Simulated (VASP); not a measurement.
# GaCuSe2 (P-4m2) in VASP: settings compared

The runs below take GaCuSe2 through single point, with PBE, r2SCAN.

All numbers are computed with VASP 6.6.1; they aren't measurements. Logs are shortened: lines on timing, memory, paths and dates and some standing lists are left out, and cuts for length are marked.

### 1 The cell of the first run

It takes space group P-4m2 (No. 115, tetragonal). Conventional cell: a = 3.931 Å, b = 3.931 Å, c = 5.642 Å, α = 90.00°, β = 90.00°, γ = 90.00°. Within 3.2 Å of Cu (site symmetry -4m2) lie 4 Se at 2.40 Å. Within 3.2 Å of Se (site symmetry 2mm) lie 2 Cu at 2.40 Å and 2 Ga at 2.44 Å. Ga (site symmetry -4m2) has 4 Se at 2.44 Å within 3.2 Å.

### 2 Single point, PBE

INCAR reads:

```
ALGO     = Normal         # electronic algorithm
EDIFF    = 1E-6           # SCF threshold, eV
ENCUT    = 600            # plane-wave cutoff, eV
GGA      = PE             # functional
GGA_COMPAT= F            
ISIF     = 2              # what is computed and relaxed
ISMEAR   = -1             # smearing method
LASPH    = T              # aspherical terms in the spheres
LCHARG   = F              # write CHGCAR
LREAL    = F              # projectors in reciprocal space
LWAVE    = F              # write WAVECAR
NBANDS   = 26             # bands
NELM     = 120            # most SCF steps
PREC     = Accurate       # precision mode
SIGMA    = 0.02           # smearing width, eV
```

KPOINTS reads:

```
k-points
0
Gamma
  6 6 4
```

POSCAR reads:

```
GaCuSe2
1.0
    3.9307082772      0.0000000000      0.0000000000
    0.0000000000      3.9307082772      0.0000000000
    0.0000000000      0.0000000000      5.6421460618
Cu Se Ga
1 2 1
Direct
    0.0000000000      0.0000000000      0.0000000000
    0.0000000000      0.5000000000      0.2427767847
    0.5000000000      0.0000000000      0.7572232153
    0.5000000000      0.5000000000      0.5000000000
```

Potentials or basis: VASP PAW PBE potentials, release 64 (Cu, Se, Ga_d).

Started as:

```console
$ cat potpaw_PBE.64/Cu/POTCAR potpaw_PBE.64/Se/POTCAR potpaw_PBE.64/Ga_d/POTCAR > POTCAR
$ mpirun -np 1 vasp_std > vasp.out
```

OUTCAR:

```text
EDIFF = 1E-6
   ENCUT = 600
   GGA = PE
   ISIF = 2
   ISMEAR = -1
   LASPH = T
   LREAL = F
   NELM = 120
   PREC = Accurate

 ion  position               nearest neighbor table
   1  0.000  0.000  0.000-   2 2.40   3 2.40   2 2.40   3 2.40
   2  0.000  0.500  0.243-   1 2.40   1 2.40   4 2.44   4 2.44
   3  0.500  0.000  0.757-   1 2.40   1 2.40   4 2.44   4 2.44
   4  0.500  0.500  0.500-   2 2.44   3 2.44   3 2.44   2 2.44

  LATTYP: Found a simple tetragonal cell.
 ALAT       =     3.9307082772
 C/A-ratio  =     1.4354018828

  Lattice vectors:

 A1 = (   3.9307082772,   0.0000000000,   0.0000000000)
 A2 = (   0.0000000000,   3.9307082772,   0.0000000000)
 A3 = (   0.0000000000,   0.0000000000,   5.6421460618)

Analysis of symmetry for initial positions (statically):
=====================================================================
 Subroutine PRICEL returns:
 Original cell was already a primitive cell.

 Routine SETGRP: Setting up the symmetry group for a
 simple tetragonal supercell.

 Subroutine GETGRP returns: Found  8 space group operations
 (whereof  8 operations were pure point group operations)
 out of a pool of 16 trial point group operations.

The static configuration has the point symmetry D_2d.

Analysis of symmetry for dynamics (positions and initial velocities):
=====================================================================
 Subroutine PRICEL returns:
 Original cell was already a primitive cell.

 Routine SETGRP: Setting up the symmetry group for a
 simple tetragonal supercell.

 Subroutine GETGRP returns: Found  8 space group operations
 (whereof  8 operations were pure point group operations)
 out of a pool of 16 trial point group operations.

The dynamic configuration has the point symmetry D_2d.

 Subroutine INISYM returns: Found  8 space group operations
 (whereof  8 operations are pure point group operations),
 and found     1 'primitive' translations

----------------------------------------------------------------------------------------

                                     Primitive cell

  volume of cell :      87.1738

  direct lattice vectors                    reciprocal lattice vectors
     3.930708277  0.000000000  0.000000000     0.254407076  0.000000000  0.000000000
     0.000000000  3.930708277  0.000000000     0.000000000  0.254407076  0.000000000
     0.000000000  0.000000000  5.642146062     0.000000000  0.000000000  0.177237524

  length of vectors
     3.930708277  3.930708277  5.642146062     0.254407076  0.254407076  0.177237524

  position of ions in fractional coordinates (direct lattice)
     0.000000000  0.000000000  0.000000000
     0.000000000  0.500000000  0.242776785
     0.500000000  0.000000000  0.757223215
     0.500000000  0.500000000  0.500000000

  ion indices of the primitive-cell ions
   primitive index   ion index
                 1           1
                 2           2
                 3           3
                 4           4

----------------------------------------------------------------------------------------

 KPOINTS: k-points

Automatic generation of k-mesh.
 Grid dimensions read from file:
 generate k-points for:    6    6    4

 Generating k-lattice:

  Cartesian coordinates                     Fractional coordinates (reciprocal lattice)
     0.042401179  0.000000000  0.000000000     0.166666667  0.000000000  0.000000000
     0.000000000  0.042401179  0.000000000     0.000000000  0.166666667  0.000000000
     0.000000000  0.000000000  0.044309381     0.000000000  0.000000000  0.250000000

  Length of vectors
     0.042401179  0.042401179  0.044309381

  Shift w.r.t. Gamma in fractional coordinates (k-lattice)
     0.000000000  0.000000000  0.000000000

 Subroutine IBZKPT returns following result:
 ===========================================

 Found     30 irreducible k-points:

 Following reciprocal coordinates:
            Coordinates               Weight
  0.000000  0.000000  0.000000      1.000000
  0.166667  0.000000  0.000000      4.000000
  0.333333  0.000000  0.000000      4.000000
  0.500000  0.000000  0.000000      2.000000
  0.166667  0.166667  0.000000      4.000000
  0.333333  0.166667  0.000000      8.000000
[... 16 lines left out ...]
  0.333333  0.000000  0.500000      4.000000
  0.500000  0.000000  0.500000      2.000000
 [... further k-points ...]
   k-points           NKPTS =     30   k-points in BZ     NKDIM =     30   number of bands    NBANDS=     26
   number of dos      NEDOS =    301   number of ions     NIONS =      4
   total plane-waves  NPLWV =  49152
   dimension x,y,z NGX =    32 NGY =   32 NGZ =   48
   dimension x,y,z NGXF=    64 NGYF=   64 NGZF=   96
   ions per type =               1   2   1
   NGX,Y,Z   is equivalent  to a cutoff of  13.53, 13.53, 14.14 a.u.
   NGXF,Y,Z  is equivalent  to a cutoff of  27.07, 27.07, 28.29 a.u.
 SYSTEM =  unknown system
   PREC   = accura    normal or accurate (medium, high low for compatibility)
[... 61 lines left out ...]
 Fermi energy:         4.1190601512

 k-point     1 :       0.0000    0.0000    0.0000
  band No.  band energies     occupation
      1     -11.5476      2.00000
      2     -11.4069      2.00000
      3     -11.4069      2.00000
      4     -11.3654      2.00000
      5     -11.3183      2.00000
      6     -10.5332      2.00000
[... 18 lines left out ...]
     25      12.7559      0.00000
     26      14.2493      0.00000

 k-point     2 :       0.1667    0.0000    0.0000
  band No.  band energies     occupation
      1     -11.5465      2.00000
      2     -11.4365      2.00000
      3     -11.4064      2.00000
      4     -11.3631      2.00000
      5     -11.3209      2.00000
      6     -10.3552      2.00000
[... 18 lines left out ...]
     25      12.8319      0.00000
     26      13.2463      0.00000

 k-point     3 :       0.3333    0.0000    0.0000
  band No.  band energies     occupation
      1     -11.5545      2.00000
      2     -11.4696      2.00000
      3     -11.4053      2.00000
      4     -11.3583      2.00000
      5     -11.3261      2.00000
      6      -9.9232      2.00000
[... 18 lines left out ...]
     25      11.7527      0.00000
     26      12.1946      0.00000

 k-point     4 :       0.5000    0.0000    0.0000
  band No.  band energies     occupation
      1     -11.5643      2.00000
      2     -11.4756      2.00000
      3     -11.4047      2.00000
      4     -11.3557      2.00000
      5     -11.3287      2.00000
      6      -9.5551      2.00000
[... 18 lines left out ...]
     25      10.5799      0.00000
     26      11.6783      0.00000

 k-point     5 :       0.1667    0.1667    0.0000
  band No.  band energies     occupation
      1     -11.5446      2.00000
      2     -11.4617      2.00000
      3     -11.4018      2.00000
      4     -11.3610      2.00000
      5     -11.3238      2.00000
      6     -10.1889      2.00000
[... 18 lines left out ...]
     25      11.8830      0.00000
     26      11.9964      0.00000

 k-point     6 :       0.3333    0.1667    0.0000
  band No.  band energies     occupation
      1     -11.5506      2.00000
      2     -11.4914      2.00000
      3     -11.3950      2.00000
      4     -11.3563      2.00000
      5     -11.3294      2.00000
      6      -9.7784      2.00000
[... 427 lines left out ...]
 k-point    21 :       0.0000    0.0000    0.5000
  band No.  band energies     occupation
      1     -11.5684      2.00000
      2     -11.4073      2.00000
      3     -11.4073      2.00000
      4     -11.3637      2.00000
      5     -11.3183      2.00000
      6     -10.1130      2.00000
[... 18 lines left out ...]
     25      11.1640      0.00000
     26      11.6660      0.00000

 k-point    22 :       0.1667    0.0000    0.5000
  band No.  band energies     occupation
      1     -11.5653      2.00000
      2     -11.4318      2.00000
      3     -11.4068      2.00000
      4     -11.3611      2.00000
      5     -11.3209      2.00000
      6      -9.9750      2.00000
[... 18 lines left out ...]
     25      10.3729      0.00000
     26      11.6106      0.00000

 k-point    23 :       0.3333    0.0000    0.5000
  band No.  band energies     occupation
      1     -11.5653      2.00000
      2     -11.4662      2.00000
      3     -11.4056      2.00000
      4     -11.3563      2.00000
      5     -11.3261      2.00000
      6      -9.6816      2.00000
[... 18 lines left out ...]
     25      11.0122      0.00000
     26      11.6268      0.00000

 k-point    24 :       0.5000    0.0000    0.5000
  band No.  band energies     occupation
      1     -11.5697      2.00000
      2     -11.4760      2.00000
      3     -11.4051      2.00000
      4     -11.3538      2.00000
      5     -11.3287      2.00000
      6      -9.5232      2.00000
[... 18 lines left out ...]
     25      11.9431      0.00000
     26      11.9895      0.00000

 [... further k-points ...]

------------------------ aborting loop because EDIFF is reached ----------------------------------------

  FORCE on cell =-STRESS in cart. coord.  units (eV):
  Direction    XX          YY          ZZ          XY          YZ          ZX
  --------------------------------------------------------------------------------------
  -------------------------------------------------------------------------------------
  Total        1.5417675      1.5417675      1.5125055      0.0000000      0.0000000     -0.0000000
  in kB       28.3363252     28.3363252     27.7985155      0.0000000      0.0000000     -0.0000000
  external PRESSURE =      28.1570553 kB  Pullay stress =       0.0000000 kB

 VOLUME and BASIS-vectors are now :
 -----------------------------------------------------------------------------
  energy-cutoff  :      600.00
  volume of cell :       87.17
      direct lattice vectors                 reciprocal lattice vectors
     3.930708277  0.000000000  0.000000000     0.254407076  0.000000000  0.000000000
     0.000000000  3.930708277  0.000000000     0.000000000  0.254407076  0.000000000
     0.000000000  0.000000000  5.642146062     0.000000000  0.000000000  0.177237524

 POSITION                                       TOTAL-FORCE (eV/Angst)
 -----------------------------------------------------------------------------------
      0.00000      0.00000      0.00000         0.000000      0.000000      0.000000
      0.00000      1.96535      1.36978        -0.000000      0.000000     -0.155247
      1.96535      0.00000      4.27236        -0.000000      0.000000      0.155247
      1.96535      1.96535      2.82107        -0.000000     -0.000000      0.000000
 -----------------------------------------------------------------------------------
    total drift:                                0.000000      0.000000     -0.000000

  FREE ENERGIE OF THE ION-ELECTRON SYSTEM (eV)
  ---------------------------------------------------
  free  energy   TOTEN  =       -15.4855557176 eV

  energy  without entropy=      -15.4850497960  energy(sigma->0) =      -15.48530276
```

Run time: 2.1 min. Hardware: 1 thread of Intel Xeon 8259CL, shared host; peak memory 0.27 GiB.

What came out:

```
Free energy            : -15.4856 eV
Pressure               : 2.8 GPa
Largest force          : 0.155 eV/Å
Band gap on the k mesh : zero (filled and empty bands touch)
```

Forces in eV/Å, atoms in the order of the input:
```
Cu   0.000  0.000  0.000
Se   0.000  0.000 -0.155
Se   0.000  0.000  0.155
Ga   0.000  0.000  0.000
```

Levels at points of the mesh, in eV from the Fermi level:
```
           k point  band 16  band 17  band 18  band 19  band 20  band 21
(0.00, 0.00, 0.00)    -0.26    -0.09     0.00     0.00     1.70     2.96
(0.50, 0.00, 0.00)    -1.66    -1.65    -0.48     1.68     4.53     4.73
(0.50, 0.50, 0.00)    -1.87    -1.87    -1.53     1.54     1.83     1.83
(0.00, 0.00, 0.50)    -1.72    -0.74    -0.74     1.70     1.86     3.84
(0.50, 0.00, 0.50)    -1.41    -0.67    -0.37     0.30     2.55     4.44
(0.50, 0.50, 0.50)    -1.97    -1.85    -1.79     2.93     4.10     4.10
```

Caveat: semilocal functionals underestimate gaps, and a narrow one can read as zero. With open d or f shells a metallic result of PBE can be an artefact of self-interaction; +U or a hybrid may open a gap.

### 3 Single point, PBE

INCAR reads:

```
SYSTEM = GaCuSe2
PREC = Accurate
ENCUT = 600
EDIFF = 1E-6
ISMEAR = -1
SIGMA = 0.02
LREAL = .False.
LASPH = .True.
NELM = 120
ALGO = Normal
ISIF = 2
LWAVE = .False.
LCHARG = .True.
GGA = PE
LELF = .True.
LVHAR = .True.
NBANDS = 26
GGA_COMPAT = .False.
```

KPOINTS reads:

```
regular mesh
0
Gamma
  6 6 4
  0 0 0
```

POSCAR is that of step 2.

Potentials or basis: VASP PAW PBE potentials, release 64 (Cu, Se, Ga_d).

Started as:

```console
$ cat potpaw_PBE.64/Cu/POTCAR potpaw_PBE.64/Se/POTCAR potpaw_PBE.64/Ga_d/POTCAR > POTCAR
$ mpirun -np 1 vasp_std > vasp.out
```

It took 1.9 min on 1 thread of Intel Xeon 8259CL, shared host; peak memory 0.27 GiB.

The run converged. Its results:

* Free energy: -15.4856 eV
* Pressure: 2.8 GPa
* Largest force: 0.155 eV/Å
* Band gap on the k mesh: zero (filled and empty bands touch)

Forces in eV/Å, atoms in the order of the input:
```
Cu   0.000  0.000  0.000
Se   0.000  0.000 -0.155
Se   0.000  0.000  0.155
Ga   0.000  0.000  0.000
```

Levels at points of the mesh, in eV from the Fermi level:
```tsv
k point	band 16	band 17	band 18	band 19	band 20	band 21
(0.00, 0.00, 0.00)	-0.26	-0.09	0.00	0.00	1.70	2.96
(0.50, 0.00, 0.00)	-1.66	-1.65	-0.48	1.68	4.53	4.73
(0.50, 0.50, 0.00)	-1.87	-1.87	-1.53	1.54	1.83	1.83
(0.00, 0.00, 0.50)	-1.72	-0.74	-0.74	1.70	1.86	3.84
(0.50, 0.00, 0.50)	-1.41	-0.67	-0.37	0.30	2.55	4.44
(0.50, 0.50, 0.50)	-1.97	-1.85	-1.79	2.93	4.10	4.10
```

Caveat: semilocal functionals underestimate gaps, and a narrow one can read as zero.

### 4 Single point, r2SCAN

POSCAR is that of step 3.

INCAR.step1 reads:

```
SYSTEM = GaCuSe2
PREC = Accurate
ENCUT = 660
ISMEAR = -1
SIGMA = 0.02
LREAL = .False.
LASPH = .True.
NELM = 120
NBANDS = 26
GGA = PE
ALGO = Normal
EDIFF = 1E-5
LWAVE = .True.
LCHARG = .False.
GGA_COMPAT = .False.
```

INCAR.step2 reads:

```
SYSTEM = GaCuSe2
PREC = Accurate
ENCUT = 660
EDIFF = 1E-6
ISMEAR = -1
SIGMA = 0.02
LREAL = .False.
LASPH = .True.
NELM = 120
ALGO = Normal
ISIF = 2
LWAVE = .False.
LCHARG = .False.
METAGGA = R2SCAN
LMIXTAU = .True.
NBANDS = 26
ISTART = 1
GGA_COMPAT = .False.
```

KPOINTS is that of step 3.

Started as:

```console
$ cat potpaw_PBE.64/Cu/POTCAR potpaw_PBE.64/Se/POTCAR potpaw_PBE.64/Ga_d/POTCAR > POTCAR
$ cp INCAR.step1 INCAR
$ mpirun -np 1 vasp_std > vasp.out
$ cp INCAR.step2 INCAR
$ mpirun -np 1 vasp_std > vasp.out
```

Wall time 7 min (1 thread of Intel Xeon 8259CL, shared host); peak memory 0.32 GiB.

Results (log left out):

```
Free energy            : -53.1561 eV
Pressure               : 0.0 GPa
Band gap on the k mesh : 0.22 eV
```

Levels at points of the mesh, in eV from the valence-band top:
```
           k point  band 14  band 15  band 16  band 17  band 18  band 19  band 20  band 21  band 22  band 23
(0.00, 0.00, 0.00)    -2.19    -2.05    -0.26     0.00     0.00     0.22     1.93     3.30     4.64     4.64
(0.50, 0.00, 0.00)    -2.01    -1.84    -1.65    -1.60    -0.47     1.93     4.83     5.16     5.24     5.73
(0.50, 0.50, 0.00)    -2.38    -1.91    -1.83    -1.83    -1.51     1.72     2.06     2.06     3.74     9.44
(0.00, 0.00, 0.50)    -2.05    -1.86    -1.63    -0.72    -0.72     1.91     2.11     4.21     4.92     6.28
(0.50, 0.00, 0.50)    -2.02    -1.75    -1.40    -0.67    -0.37     0.55     2.95     4.72     4.77     6.06
(0.50, 0.50, 0.50)    -1.99    -1.99    -1.91    -1.81    -1.74     3.18     4.36     4.36     6.56     6.57
```

Caveat: semilocal functionals underestimate gaps, and a narrow one can read as zero; the PAW data sets were made with another functional, which shifts forces and pressure a little. A k mesh can miss the band edges.

### 5 Single point, r2SCAN

POSCAR is that of step 4.

INCAR.step1 reads:

```
PREC = Accurate
ENCUT = 660
ISMEAR = -1
SIGMA = 0.02
LREAL = False
LASPH = True
NELM = 120
NBANDS = 26
GGA = PE
ALGO = Normal
EDIFF = 1E-5
LWAVE = True
LCHARG = False
GGA_COMPAT = False
```

INCAR.step2 reads:

```
PREC = Accurate
ENCUT = 660
EDIFF = 1E-6
ISMEAR = -1
SIGMA = 0.02
LREAL = False
LASPH = True
NELM = 120
ALGO = Normal
ISIF = 2
LWAVE = False
LCHARG = False
METAGGA = R2SCAN
LMIXTAU = True
NBANDS = 26
ISTART = 1
GGA_COMPAT = False
```

KPOINTS reads:

```
Automatic mesh
0
Gamma
  6 6 4
```

Started as:

```console
$ cat potpaw_PBE.64/Cu/POTCAR potpaw_PBE.64/Se/POTCAR potpaw_PBE.64/Ga_d/POTCAR > POTCAR
$ cp INCAR.step1 INCAR
$ mpirun -np 1 vasp_std > vasp.out
$ cp INCAR.step2 INCAR
$ mpirun -np 1 vasp_std > vasp.out
```

It took 6.6 min on 1 thread of Intel Xeon 8259CL, shared host; peak memory 0.32 GiB.

The run converged. Its results:

| Item | Value |
| --- | --- |
| Free energy | -53.1561 eV |
| Pressure | 0.0 GPa |
| Band gap on the k mesh | 0.22 eV |

Levels at points of the mesh, in eV from the valence-band top:
```csv
k point,band 15,band 16,band 17,band 18,band 19,band 20,band 21,band 22
"(0.00, 0.00, 0.00)",-2.05,-0.26,0.00,0.00,0.22,1.93,3.30,4.64
"(0.50, 0.00, 0.00)",-1.84,-1.65,-1.60,-0.47,1.93,4.83,5.16,5.24
"(0.50, 0.50, 0.00)",-1.91,-1.83,-1.83,-1.51,1.72,2.06,2.06,3.74
"(0.00, 0.00, 0.50)",-1.86,-1.63,-0.72,-0.72,1.91,2.11,4.21,4.92
"(0.50, 0.00, 0.50)",-1.75,-1.40,-0.67,-0.37,0.55,2.95,4.72,4.77
"(0.50, 0.50, 0.50)",-1.99,-1.91,-1.81,-1.74,3.18,4.36,4.36,6.56
```

Caveat: semilocal functionals underestimate gaps, and a narrow one can read as zero; the PAW data sets were made with another functional, which shifts forces and pressure a little. A k mesh can miss the band edges.
